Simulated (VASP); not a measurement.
SmTa3Cl2:

```
Sm Ta Cl
1.0
     4.19048    0.00000    0.00000
    -2.09524    3.62906    0.00000
     0.00000    0.00000    9.11442
Sm Ta Cl
1 3 2
Cartesian
  0.0000 0.0000 0.0000
  0.0000 2.4194 4.5572
  0.0000 0.0000 5.6562
  0.0000 0.0000 3.4582
  2.0952 1.2097 0.0000
  0.0000 2.4194 0.0000
```

The cell was generated, and may not be a known phase.

```yaml
Program: VASP 6.6.1
Task: relaxation of cell and atoms
Functional: PBE
Potentials_or_basis: VASP PAW PBE potentials, release 64 (Sm_3, Ta_pv, Cl), 4f in core
Cutoff: 500 eV
k_mesh: 5 × 5 × 2
Occupations: gaussian, width 0.2 eV
Spin: no spin polarisation
```

At the start: pressure 37.7 GPa; volume 23.10 Å³/atom.

Question: How do energy, volume and symmetry change on relaxing?

Answer: Over 7 steps the energy falls by 819.7 meV/atom and the volume is 29.85 Å³/atom (+29.2 %); space group P-6m2 (No. 187, to 0.1 Å) before and after.

Step by step:
| step | energy change (eV) | largest force (eV/Å) | pressure (GPa) | volume (Å³) |
| --- | --- | --- | --- | --- |
| 1 | 0.0000 | 7.0192 | 37.74 | 138.61 |
| 2 | 2.7109 | 3.9775 | -11.28 | 276.48 |
| 3 | -4.5657 | 2.4901 | -2.50 | 182.71 |
| 4 | -4.6373 | 2.1177 | -0.82 | 178.58 |
| 5 | -4.6523 | 1.8530 | 0.38 | 175.97 |
| 6 | -4.9164 | 0.1599 | 0.01 | 179.36 |
| 7 | -4.9185 | 0.0619 | -0.01 | 179.11 |

Final structure:
```
Sm Ta Cl
1.0
     4.73298    0.00000    0.00000
    -2.36649    4.09888    0.00000
     0.00000    0.00000    9.23260
Sm Ta Cl
1 3 2
Direct
  0.00000 0.00000 0.00000
  0.33333 0.66667 0.50000
  0.00000 0.00000 0.62809
  0.00000 0.00000 0.37191
  0.66667 0.33333 0.00000
  0.33333 0.66667 0.00000
```

Caveat: the volume moved by over 15 % at a fixed basis, so the end points are rough; the run has no spin polarisation; the relaxation stopped at a loose force limit of 0.08 eV/Å, so its end isn't a converged minimum.

Run time: the PBE cell relaxation behind this (6 atoms in its input) took 2.7 min on one MPI rank of Intel Xeon Platinum 8559C (Emerald Rapids). Launch command: `mpirun -np 1 vasp_std > vasp.out`. The host was shared with other jobs.
